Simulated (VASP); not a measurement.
# Sr2In (P6/mmm) in VASP: further runs

The runs below take Sr2In through single point, with PBE.

All numbers are computed with VASP 6.6.1; they aren't measurements. Logs are shortened: lines on timing, memory, paths and dates and some standing lists are left out, and cuts for length are marked.

### 1 The cell of the first run

It takes space group P6/mmm (No. 191, hexagonal). Conventional cell: a = 4.475 Å, b = 4.475 Å, c = 4.832 Å, α = 90.00°, β = 90.00°, γ = 120.00°. Within 3.4 Å of Sr (site symmetry -6m2) lie 3 Sr at 2.58 Å. In (site symmetry 6/mmm) has 12 Sr at 3.54 Å and 6 In at 4.48 Å within 4.6 Å.

### 2 Single point, PBE

Contents of INCAR:

```
SYSTEM = Sr2In
PREC     = Accurate       ! precision mode
ENCUT    = 500            ! plane-wave cutoff, eV
EDIFF    = 1E-6           ! SCF threshold, eV
ISMEAR   = 0              ! smearing method
SIGMA    = 0.1            ! smearing width, eV
LREAL    = .FALSE.        ! projectors in reciprocal space
LASPH    = .TRUE.         ! aspherical terms in the spheres
NELM     = 120            ! most SCF steps
ALGO     = Normal         ! electronic algorithm
ISIF     = 2              ! what is computed and relaxed
LWAVE    = .FALSE.        ! write WAVECAR
LCHARG   = .FALSE.        ! write CHGCAR
GGA      = PE             ! functional
NBANDS   = 24             ! bands
GGA_COMPAT= .FALSE.
```

Contents of KPOINTS:

```
regular mesh
0
G
  6 6 4
  0 0 0
```

Contents of POSCAR:

```
Sr2In
1.0
    4.4754054230      0.0000000000      0.0000000000
   -2.2377027115      3.8758147886      0.0000000000
    0.0000000000      0.0000000000      4.8322483803
Sr In
2 1
Direct
    0.3333333333      0.6666666667      0.5000000000
    0.6666666667      0.3333333333      0.5000000000
    0.0000000000      0.0000000000      0.0000000000
```

Potentials or basis: VASP PAW PBE potentials, release 64 (Sr_sv, In_d).

On the command line:

```console
cat potpaw_PBE.64/Sr_sv/POTCAR potpaw_PBE.64/In_d/POTCAR > POTCAR
mpirun -np 1 vasp_std > vasp.out
```

OUTCAR:

```text
SYSTEM = Sr2In
   PREC = Accurate
   ENCUT = 500
   EDIFF = 1E-6
   ISMEAR = 0
   LREAL = .FALSE.
   LASPH = .TRUE.
   NELM = 120
   ISIF = 2
   GGA = PE

 ion  position               nearest neighbor table
   1  0.333  0.667  0.500-   2 2.58   2 2.58   2 2.58   3 3.54   3 3.54   3 3.54   3 3.54   3 3.54
                             3 3.54
   2  0.667  0.333  0.500-   1 2.58   1 2.58   1 2.58   3 3.54   3 3.54   3 3.54   3 3.54   3 3.54
                             3 3.54
   3  0.000  0.000  0.000-   1 3.54   2 3.54   1 3.54   2 3.54   2 3.54   2 3.54   1 3.54   1 3.54
                             2 3.54   2 3.54   1 3.54   1 3.54

  LATTYP: Found a hexagonal cell.
 ALAT       =     4.4754054230
 C/A-ratio  =     1.0797342193

  Lattice vectors:

 A1 = (   4.4754054230,   0.0000000000,   0.0000000000)
 A2 = (  -2.2377027115,   3.8758147886,   0.0000000000)
 A3 = (   0.0000000000,   0.0000000000,   4.8322483803)

Analysis of symmetry for initial positions (statically):
=====================================================================
 Subroutine PRICEL returns:
 Original cell was already a primitive cell.

 Routine SETGRP: Setting up the symmetry group for a
 hexagonal supercell.

 Subroutine GETGRP returns: Found 24 space group operations
 (whereof 24 operations were pure point group operations)
 out of a pool of 24 trial point group operations.

The static configuration has the point symmetry D_6h.

Analysis of symmetry for dynamics (positions and initial velocities):
=====================================================================
 Subroutine PRICEL returns:
 Original cell was already a primitive cell.

 Routine SETGRP: Setting up the symmetry group for a
 hexagonal supercell.

 Subroutine GETGRP returns: Found 24 space group operations
 (whereof 24 operations were pure point group operations)
 out of a pool of 24 trial point group operations.

The dynamic configuration has the point symmetry D_6h.

 Subroutine INISYM returns: Found 24 space group operations
 (whereof 24 operations are pure point group operations),
 and found     1 'primitive' translations

----------------------------------------------------------------------------------------
[... 84 lines left out ...]
   ICHARG =      2    charge: 1-file 2-atom 10-const
   ISPIN  =      1    spin polarized calculation?
   LNONCOLLINEAR =      F non collinear calculations
   LSORBIT =      F    spin-orbit coupling
   LASPH  =      T    aspherical Exc in radial PAW
   ENCUT  =  500.0 eV  36.75 Ry    6.06 a.u.   8.16  8.16  8.81*2*pi/ulx,y,z
   NELM   =    120;   NELMIN=  2; NELMDL= -5     # of ELM steps
   EDIFF  = 0.1E-05   stopping-criterion for ELM
   LREAL  =      F    real-space projection
   EDIFFG = 0.1E-04   stopping-criterion for IOM
   NSW    =      0    number of steps for IOM
   IBRION =     -1    ionic relax: 0-MD 1-quasi-New 2-CG
   NFREE  =      0    steps in history (QN), initial steepest desc. (CG)
   ISIF   =      2    stress and relaxation
   ISYM   =      2    0-nonsym 1-usesym 2-fastsym
   POTIM  = 0.5000    time-step for ionic-motion
   TEBEG  =    0.0;   TEEND  =   0.0 temperature during run
   PSTRESS=    0.0 pullay stress
   NELECT =      33.0000    total number of electrons
   NUPDOWN=      -1.0000    fix difference up-down
   EMIN   =  10.00;   EMAX   =-10.00  energy-range for DOS
   EFERMI =   0.00;   METHOD = LEGACY
   ISMEAR =     0;   SIGMA  =   0.10  broadening in eV -4-tet -1-fermi 0-gaus
   EFERMI_NEDOS =   21; number of points for ismear=-14 and -15
   IALGO  =     38    algorithm
   IMIX   =      4    mixing-type and parameters
     AMIX     =   0.40;   BMIX     =  1.00
     AMIX_MAG =   1.60;   BMIX_MAG =  1.00
  volume/ion in A,a.u.               =      27.94       188.55
  Fermi-wavevector in a.u.,A,eV,Ry     =   1.199862  2.267410 19.587880  1.439669
  Thomas-Fermi vector in A             =   2.335713
   LORBIT       =      0    0 simple, 1 ext, 2 COOP (PROOUT), +10 PAW based schemes
   GGA     = PE    functional components
   LHFCALC =     F    Hartree Fock is set to
   AEXX    =    0.0000 exact exchange contribution
   IVDW    =     0    specifies the selected vdW correction
   LEPSILON=     F    determine dielectric tensor
   LRPA    =     F    only Hartree local field effects (RPA)
 non-spin polarized calculation
 Gauss-broadening in eV      SIGMA  =   0.10
  energy-cutoff  :      500.00
  volume of cell :       83.82
 maximum number of plane-waves:      2140
 NGX is ok and might be reduce to    36

 number of electron      33.0000001 magnetization

 Free energy of the ion-electron system (eV)
  ---------------------------------------------------
  ext. energy  EPLUGINS =         0.00000000
  ---------------------------------------------------
  free energy    TOTEN  =        -2.42715236 eV

  energy without entropy =       -2.41919013  energy(sigma->0) =       -2.42317124

 E-fermi :   4.9700     XC(G=0):  -9.7422

 val. band max:        4.8599859845   @ k =   0.5000  -0.0000   0.0000
 cond. band min:       4.9913447839   @ k =   0.1667  -0.0000   0.2500
 fundamental gap:      0.1313587994
 Fermi energy:         4.9700164505

 k-point     1 :       0.0000    0.0000    0.0000
  band No.  band energies     occupation
      1     -32.2613      2.00000
      2     -30.6872      2.00000
      3     -15.4719      2.00000
      4     -15.4719      2.00000
      5     -13.8771      2.00000
      6     -12.5526      2.00000
[... 556 lines left out ...]
     23       8.3547      0.00000
     24      10.2195      0.00000

------------------------ aborting loop because EDIFF is reached ----------------------------------------

  FORCE on cell =-STRESS in cart. coord.  units (eV):
  Direction    XX          YY          ZZ          XY          YZ          ZX
  --------------------------------------------------------------------------------------
  -------------------------------------------------------------------------------------
  Total       10.9898331     10.9898331     -3.7737269      0.0000000     -0.0000000      0.0000000
  in kB      210.0666113    210.0666113    -72.1334003      0.0000000     -0.0000000      0.0000000
  external PRESSURE =     115.9999408 kB  Pullay stress =       0.0000000 kB

 VOLUME and BASIS-vectors are now :
 -----------------------------------------------------------------------------
  energy-cutoff  :      500.00
  volume of cell :       83.82
      direct lattice vectors                 reciprocal lattice vectors
     4.475405423  0.000000000  0.000000000     0.223443444  0.129005132  0.000000000
    -2.237702711  3.875814789  0.000000000     0.000000000  0.258010265  0.000000000
     0.000000000  0.000000000  4.832248380     0.000000000  0.000000000  0.206943005

 POSITION                                       TOTAL-FORCE (eV/Angst)
 -----------------------------------------------------------------------------------
     -0.00000      2.58388      2.41612        -0.000000     -0.000000      0.000000
      2.23770      1.29194      2.41612        -0.000000      0.000000     -0.000000
      0.00000      0.00000      0.00000         0.000000      0.000000     -0.000000
 -----------------------------------------------------------------------------------
    total drift:                                0.000000     -0.000000     -0.000000

  FREE ENERGIE OF THE ION-ELECTRON SYSTEM (eV)
  ---------------------------------------------------
  free  energy   TOTEN  =        -2.4271523581 eV

  energy  without entropy=       -2.4191901275  energy(sigma->0) =       -2.42317124
```

OSZICAR:

```text
N       E                     dE             d eps       ncg     rms          rms(c)
DAV:   1     0.289685912698E+03    0.28969E+03   -0.14860E+04  1008   0.139E+03
DAV:   2     0.205240823902E+02   -0.26916E+03   -0.25790E+03  1080   0.386E+02
DAV:   3    -0.141473230359E+01   -0.21939E+02   -0.21490E+02  1648   0.102E+02
DAV:   4    -0.277020341252E+01   -0.13555E+01   -0.13313E+01  1552   0.204E+01
DAV:   5    -0.282190001466E+01   -0.51697E-01   -0.51683E-01  1560   0.339E+00    0.319E+01
DAV:   6    -0.249822608418E+01    0.32367E+00   -0.57180E-01  1488   0.638E+00    0.177E+01
DAV:   7    -0.243103568438E+01    0.67190E-01   -0.22381E-01  1616   0.340E+00    0.144E+00
DAV:   8    -0.242667051453E+01    0.43652E-02   -0.35956E-02  1552   0.144E+00    0.405E-01
DAV:   9    -0.242710076197E+01   -0.43025E-03   -0.18116E-03  1520   0.275E-01    0.189E-01
DAV:  10    -0.242715327558E+01   -0.52514E-04   -0.14357E-04  1352   0.812E-02    0.484E-02
DAV:  11    -0.242715303314E+01    0.24244E-06   -0.19876E-05  1376   0.387E-02    0.154E-02
DAV:  12    -0.242715235809E+01    0.67505E-06   -0.32305E-06  1448   0.105E-02
   1 F= -.24271524E+01 E0= -.24231712E+01  d E =-.796223E-02
```

It used 43 s of CPU time on 1 thread of Intel Xeon 8481C, with other jobs on the host.

Results:

```yaml
Free_energy: -2.4272 eV
Pressure: 11.6 GPa
Band_gap_on_the_k_mesh: zero (an odd number of electrons rules out a gap without spin polarisation)
```

Caveat: the stress differs along the axes, from -7 to 21 GPa; spin-orbit coupling is left out, which moves the levels of the heavy elements.

### 3 Single point, PBE

This run uses another cell than the first one, of 34.95 Å³/atom.

Contents of INCAR:

```
SYSTEM = Sr2In
PREC     = Accurate       ! precision mode
ENCUT    = 500            ! plane-wave cutoff, eV
EDIFF    = 1E-6           ! SCF threshold, eV
ISMEAR   = 0              ! smearing method
SIGMA    = 0.1            ! smearing width, eV
LREAL    = .False.        ! projectors in reciprocal space
LASPH    = .True.         ! aspherical terms in the spheres
NELM     = 120            ! most SCF steps
ALGO     = Normal         ! electronic algorithm
ISIF     = 2              ! what is computed and relaxed
LWAVE    = .False.        ! write WAVECAR
LCHARG   = .True.         ! write CHGCAR
GGA      = PE             ! functional
LELF     = .True.         ! ELF
LVHAR    = .True.       
NBANDS   = 24             ! bands
GGA_COMPAT= .False.
```

Contents of KPOINTS:

```
Automatic mesh
0
Gamma
  6 6 6
  0 0 0
```

Contents of POSCAR:

```
Sr2In
1.0
    5.7578247659      0.0000000000      0.0000000000
   -2.8789123830      4.9864225178      0.0000000000
    0.0000000000      0.0000000000      3.6515067547
Sr In
2 1
Direct
    0.3333333333      0.6666666667      0.5000000000
    0.6666666667      0.3333333333      0.5000000000
    0.0000000000      0.0000000000      0.0000000000
```

Potentials or basis: VASP PAW PBE potentials, release 64 (Sr_sv, In_d).

On the command line:

```console
cat potpaw_PBE.64/Sr_sv/POTCAR potpaw_PBE.64/In_d/POTCAR > POTCAR
mpirun -np 1 vasp_std > vasp.out
```

Wall time 75 s (1 thread of Intel Xeon (Emerald Rapids), shared host); peak memory 0.25 GiB.

Results (log left out):

- Free energy: -6.1653 eV
- Pressure: 0.0 GPa
- Band gap on the k mesh: zero (an odd number of electrons rules out a gap without spin polarisation)

Stress tensor (GPa, compression positive):
```
-0.09  0.00  0.00
 0.00 -0.09  0.00
 0.00  0.00  0.09
```

Levels at points of the mesh, in eV from the Fermi level:
```
           k point  band 12  band 13  band 14  band 15  band 16  band 17  band 18  band 19  band 20  band 21
(0.00, 0.00, 0.00)   -13.63   -13.63    -5.96    -0.61    -0.61    -0.01     1.50     1.95     1.95     2.10
(0.50, 0.00, 0.00)   -13.64   -13.63    -5.23    -2.62    -0.32    -0.29     1.53     1.59     1.89     3.40
(0.00, 0.00, 0.50)   -13.63   -13.59    -3.52    -2.17     0.41     0.41     0.89     0.89     2.17     2.17
(0.50, 0.00, 0.50)   -13.63   -13.59    -3.64    -1.20    -0.83    -0.37     0.85     1.70     2.05     2.09
```

Caveat: spin-orbit coupling is left out, which moves the levels of the heavy elements.

The gap in the log of VASP goes by the Fermi energy; the results here count the filled bands.